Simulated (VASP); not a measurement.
# InSb (zinc blende type) (F-43m) in VASP: further runs

Aim: see how the results for InSb (zinc blende type) move with the level of theory and the settings. Levels: HSE06, PBE. Tasks: single point.

All numbers are computed with VASP 6.6.1; they aren't measurements. Logs are shortened: lines on timing, memory, paths and dates and some standing lists are left out, and cuts for length are marked.

## 1. The cell of the first run

The structure is cubic, space group F-43m (No. 216). The conventional cell has a = 6.662 Å, b = 6.662 Å, c = 6.662 Å, α = 90.00°, β = 90.00°, γ = 90.00°. Within 3.8 Å of In (site symmetry -43m) lie 4 Sb at 2.88 Å. Sb (site symmetry -43m) has 4 In at 2.88 Å within 3.8 Å.

## 2. Single point, HSE06

POSCAR reads:

```
InSb
1.0
    0.0000000000      3.3310299814      3.3310299814
    3.3310299814      0.0000000000      3.3310299814
    3.3310299814      3.3310299814      0.0000000000
In Sb
1 1
Direct
    0.0000000000      0.0000000000      0.0000000000
    0.2500000000      0.2500000000      0.2500000000
```

INCAR.step1 reads:

```
SYSTEM = InSb
PREC = Accurate ; ENCUT = 520
EDIFF = 1E-5 ; ISMEAR = -1
SIGMA = 0.05 ; LREAL = .FALSE.
LASPH = .TRUE. ; NELM = 60
ALGO = Normal ; ISIF = 2
LWAVE = .TRUE. ; GGA = PE
NBANDS = 16
```

INCAR.step2 reads:

```
SYSTEM = InSb
PREC = Accurate ; ENCUT = 520
EDIFF = 1E-7 ; ISMEAR = -1
SIGMA = 0.05 ; LREAL = .FALSE.
LASPH = .TRUE. ; NELM = 60
ALGO = Normal ; ISIF = 2
LWAVE = .FALSE. ; LCHARG = .TRUE.
GGA = PE ; LHFCALC = .TRUE.
HFSCREEN = 0.2079 ; PRECFOCK = Normal
LELF = .TRUE. ; LVHAR = .TRUE.
ISTART = 1 ; NBANDS = 16
```

KPOINTS reads:

```
Automatic mesh
0
G
  4 4 4
  0 0 0
```

Potentials or basis: VASP PAW PBE potentials, release 64 (In_d, Sb).

Started as:

```
> cat potpaw_PBE.64/In_d/POTCAR potpaw_PBE.64/Sb/POTCAR > POTCAR
> cp INCAR.step1 INCAR
> mpirun -np 1 vasp_std > vasp.out
> cp INCAR.step2 INCAR
> mpirun -np 1 vasp_std > vasp.out
```

OUTCAR:

```text
SYSTEM = InSb
   PREC = Accurate
   ENCUT = 520
   EDIFF = 1E-7
   ISMEAR = -1
   LREAL = .FALSE.
   LASPH = .TRUE.
   NELM = 60
   ISIF = 2
   GGA = PE
   LHFCALC = .TRUE.
   HFSCREEN = 0.2079
   PRECFOCK = Normal
   ISTART = 1

 ion  position               nearest neighbor table
   1  0.000  0.000  0.000-   2 2.88   2 2.88   2 2.88   2 2.88
   2  0.250  0.250  0.250-   1 2.88   1 2.88   1 2.88   1 2.88

  LATTYP: Found a face centered cubic cell.
 ALAT       =     6.6620599628

  Lattice vectors:

 A1 = (   0.0000000000,   3.3310299814,   3.3310299814)
 A2 = (   3.3310299814,   0.0000000000,   3.3310299814)
 A3 = (   3.3310299814,   3.3310299814,   0.0000000000)

Analysis of symmetry for initial positions (statically):
=====================================================================
 Subroutine PRICEL returns:
 Original cell was already a primitive cell.

 Routine SETGRP: Setting up the symmetry group for a
 face centered cubic supercell.

 Subroutine GETGRP returns: Found 24 space group operations
 (whereof 24 operations were pure point group operations)
 out of a pool of 48 trial point group operations.

The static configuration has the point symmetry T_d .

Analysis of symmetry for dynamics (positions and initial velocities):
=====================================================================
 Subroutine PRICEL returns:
 Original cell was already a primitive cell.

 Routine SETGRP: Setting up the symmetry group for a
 face centered cubic supercell.

 Subroutine GETGRP returns: Found 24 space group operations
 (whereof 24 operations were pure point group operations)
 out of a pool of 48 trial point group operations.

The dynamic configuration has the point symmetry T_d .

 Subroutine INISYM returns: Found 24 space group operations
 (whereof 24 operations are pure point group operations),
 and found     1 'primitive' translations

----------------------------------------------------------------------------------------

                                     Primitive cell

  volume of cell :      73.9206

  direct lattice vectors                    reciprocal lattice vectors
     0.000000000  3.331029981  3.331029981    -0.150103723  0.150103723  0.150103723
     3.331029981  0.000000000  3.331029981     0.150103723 -0.150103723  0.150103723
     3.331029981  3.331029981  0.000000000     0.150103723  0.150103723 -0.150103723

  length of vectors
     4.710787776  4.710787776  4.710787776     0.259987274  0.259987274  0.259987274

  position of ions in fractional coordinates (direct lattice)
[... 70 lines left out ...]
   POTIM  = 0.5000    time-step for ionic-motion
   TEBEG  =    0.0;   TEEND  =   0.0 temperature during run
   PSTRESS=    0.0 pullay stress
   NELECT =      18.0000    total number of electrons
   NUPDOWN=      -1.0000    fix difference up-down
   EMIN   =  10.00;   EMAX   =-10.00  energy-range for DOS
   EFERMI =   0.00;   METHOD = LEGACY
   ISMEAR =    -1;   SIGMA  =   0.05  broadening in eV -4-tet -1-fermi 0-gaus
   EFERMI_NEDOS =   21; number of points for ismear=-14 and -15
   IALGO  =     38    algorithm
   IMIX   =      1    mixing-type and parameters
     AMIX     =   0.40;   BMIX     =  1.00
     AMIX_MAG =   1.60;   BMIX_MAG =  1.00
  volume/ion in A,a.u.               =      36.96       249.42
  Fermi-wavevector in a.u.,A,eV,Ry     =   1.022297  1.931861 14.219331  1.045091
  Thomas-Fermi vector in A             =   2.155969
   LORBIT       =      0    0 simple, 1 ext, 2 COOP (PROOUT), +10 PAW based schemes
   GGA     = PE    functional components
   LHFCALC =     T    Hartree Fock is set to
   PRECFOCK=normal    Normal, Fast or Accurate (Low or Medium for compatibility)
   ENCUT4O =  -1.0   cutoff for four orbital integrals eV
   NKREDX  =     1    reduce k-point grid by
   NKREDY  =     1    reduce k-point grid by
   NKREDZ  =     1    reduce k-point grid by
   AEXX    =    0.2500 exact exchange contribution
   HFSCREEN=    0.2079 screening length (either q_TF or 0.3 A-1)
   HFSCREENC=   0.2079 screening length for correlation (either q_TF or 0.3 A-1)
   ENCUTFOCK=  -1.0 apply spherical cutoff to Coloumb kernel
   IVDW    =     0    specifies the selected vdW correction
   LEPSILON=     F    determine dielectric tensor
   LRPA    =     F    only Hartree local field effects (RPA)
 non-spin polarized calculation
  energy-cutoff  :      520.00
  volume of cell :       73.92
 maximum number of plane-waves:      2012
  NGX = 28; NGY = 28; NGZ = 28

 number of electron      18.0000008 magnetization

 Free energy of the ion-electron system (eV)
  ---------------------------------------------------
  ext. energy  EPLUGINS =         0.00000000
  ---------------------------------------------------
  free energy    TOTEN  =        -8.31165931 eV

  energy without entropy =       -8.30821712  energy(sigma->0) =       -8.30993821

 E-fermi :   3.9451     XC(G=0):  -6.9709

 val. band max:        3.8995772240   @ k =   0.0000   0.0000   0.0000
 cond. band min:       4.8846714666   @ k =   0.5000   0.0000   0.0000
 fundamental gap:      0.9850942427
 Fermi energy:         3.9451213387

 k-point     1 :       0.0000    0.0000    0.0000
  band No.  band energies     occupation
      1     -12.3623      2.00000
      2     -12.3623      2.00000
      3     -12.3623      2.00000
      4     -12.2934      2.00000
      5     -12.2934      2.00000
      6      -7.2930      2.00000
[... 129 lines left out ...]
      3     -12.3314      2.00000
      4     -12.2997      2.00000
      5     -12.2914      2.00000
      6      -5.3797      2.00000
[... 8 lines left out ...]
     15      14.2560      0.00000
     16      15.0010      0.00000

------------------------ aborting loop because EDIFF is reached ----------------------------------------

  FORCE on cell =-STRESS in cart. coord.  units (eV):
  Direction    XX          YY          ZZ          XY          YZ          ZX
  --------------------------------------------------------------------------------------
  -------------------------------------------------------------------------------------
  Total       -0.9170690     -0.9170690     -0.9170690      0.0000000      0.0000000      0.0000000
  in kB      -19.8768240    -19.8768240    -19.8768240      0.0000000      0.0000000      0.0000000
  external PRESSURE =     -19.8768240 kB  Pullay stress =       0.0000000 kB

 VOLUME and BASIS-vectors are now :
 -----------------------------------------------------------------------------
  energy-cutoff  :      520.00
  volume of cell :       73.92
      direct lattice vectors                 reciprocal lattice vectors
     0.000000000  3.331029981  3.331029981    -0.150103723  0.150103723  0.150103723
     3.331029981  0.000000000  3.331029981     0.150103723 -0.150103723  0.150103723
     3.331029981  3.331029981  0.000000000     0.150103723  0.150103723 -0.150103723

 POSITION                                       TOTAL-FORCE (eV/Angst)
 -----------------------------------------------------------------------------------
      0.00000      0.00000      0.00000         0.000000     -0.000000      0.000000
      1.66551      1.66551      1.66551        -0.000000      0.000000     -0.000000
 -----------------------------------------------------------------------------------
    total drift:                               -0.000002     -0.000001     -0.000002

  FREE ENERGIE OF THE ION-ELECTRON SYSTEM (eV)
  ---------------------------------------------------
  free  energy   TOTEN  =        -8.3116593062 eV

  energy  without entropy=       -8.3082171234  energy(sigma->0) =       -8.30993821
```

OSZICAR.step1:

```text
N       E                     dE             d eps       ncg     rms          rms(c)
DAV:   1     0.113597669849E+03    0.11360E+03   -0.76351E+03   256   0.110E+03
DAV:   2     0.895725357720E+00   -0.11270E+03   -0.10884E+03   280   0.277E+02
DAV:   3    -0.671216065424E+01   -0.76079E+01   -0.75839E+01   336   0.741E+01
DAV:   4    -0.691664430204E+01   -0.20448E+00   -0.20445E+00   320   0.145E+01
DAV:   5    -0.692785064394E+01   -0.11206E-01   -0.11206E-01   384   0.275E+00    0.367E+00
DAV:   6    -0.682831993147E+01    0.99531E-01   -0.16288E-01   360   0.563E+00    0.215E+00
DAV:   7    -0.681759433062E+01    0.10726E-01   -0.69914E-02   376   0.221E+00    0.611E-01
DAV:   8    -0.681941342779E+01   -0.18191E-02   -0.81396E-03   304   0.977E-01    0.218E-01
DAV:   9    -0.682028481111E+01   -0.87138E-03   -0.11136E-03   320   0.304E-01    0.730E-02
DAV:  10    -0.682035696262E+01   -0.72152E-04   -0.60700E-05   336   0.511E-02    0.340E-02
DAV:  11    -0.682041784595E+01   -0.60883E-04   -0.10962E-04   304   0.680E-02    0.256E-02
DAV:  12    -0.682041879777E+01   -0.95182E-06   -0.17278E-06   240   0.107E-02
   1 F= -.68204188E+01 E0= -.68189014E+01  d E =-.303488E-02
```

Wall time 33 min (1 thread of Intel Xeon Platinum 8259CL at 2.50GHz (Skylake/Cascade Lake), shared host); peak memory 0.32 GiB.

Results:

```
Free energy            : -8.3117 eV
Pressure               : -2.0 GPa
Band gap on the k mesh : zero (filled and empty bands touch)
```

Caveat: the k points lie up to 0.41 Å⁻¹ apart; the PAW data sets were made with another functional, which shifts forces and pressure a little; spin-orbit coupling is left out, which moves the levels of the heavy elements.

## 3. Single point, PBE

This run uses another cell than the first one, of 36.59 Å³/atom.

INCAR reads:

```
SYSTEM = InSb
PREC = Accurate ; ENCUT = 500
EDIFF = 1E-6 ; ISMEAR = -1
SIGMA = 0.1 ; LREAL = .False.
LASPH = .True. ; NELM = 120
ALGO = Normal ; ISIF = 2
LWAVE = .False. ; LCHARG = .False.
GGA = PE ; NBANDS = 16
GGA_COMPAT = .False.
```

KPOINTS reads:

```
regular mesh
0
Gamma
  8 8 8
  0 0 0
```

POSCAR reads:

```
InSb
1.0
    0.0000000000      3.3200000000      3.3200000000
    3.3200000000      0.0000000000      3.3200000000
    3.3200000000      3.3200000000      0.0000000000
In Sb
1 1
Direct
    0.0000000000      0.0000000000      0.0000000000
    0.2500000000      0.2500000000      0.2500000000
```

Potentials or basis: VASP PAW PBE potentials, release 64 (In_d, Sb).

Started as:

```
> cat potpaw_PBE.64/In_d/POTCAR potpaw_PBE.64/Sb/POTCAR > POTCAR
> mpirun -np 1 vasp_std > vasp.out
```

Wall time 39 s (1 thread of Intel Xeon 8259CL, shared host); peak memory 0.21 GiB.

Results (log left out):

```
Free energy            : -6.9501 eV
Pressure               : -0.1 GPa
Band gap on the k mesh : zero (filled and empty bands touch)
```

Levels at points of the mesh, in eV from the Fermi level:
| k point | band 5 | band 6 | band 7 | band 8 | band 9 | band 10 | band 11 | band 12 | band 13 | band 14 |
| --- | --- | --- | --- | --- | --- | --- | --- | --- | --- | --- |
| (0.00, 0.00, 0.00) | -14.54 | -10.42 | -0.75 | -0.14 | -0.14 | -0.14 | 2.82 | 2.82 | 2.82 | 5.52 |
| (0.50, 0.00, 0.00) | -14.54 | -9.23 | -5.44 | -1.04 | -1.04 | 0.27 | 3.65 | 3.65 | 5.98 | 7.72 |
| (0.50, 0.50, 0.00) | -14.54 | -8.71 | -5.76 | -2.17 | -2.17 | 1.22 | 1.33 | 7.57 | 7.57 | 8.19 |

Caveat: semilocal functionals underestimate gaps, and a narrow one can read as zero; spin-orbit coupling is left out, which moves the levels of the heavy elements.

The gap in the log of VASP goes by the Fermi energy; the results here count the filled bands.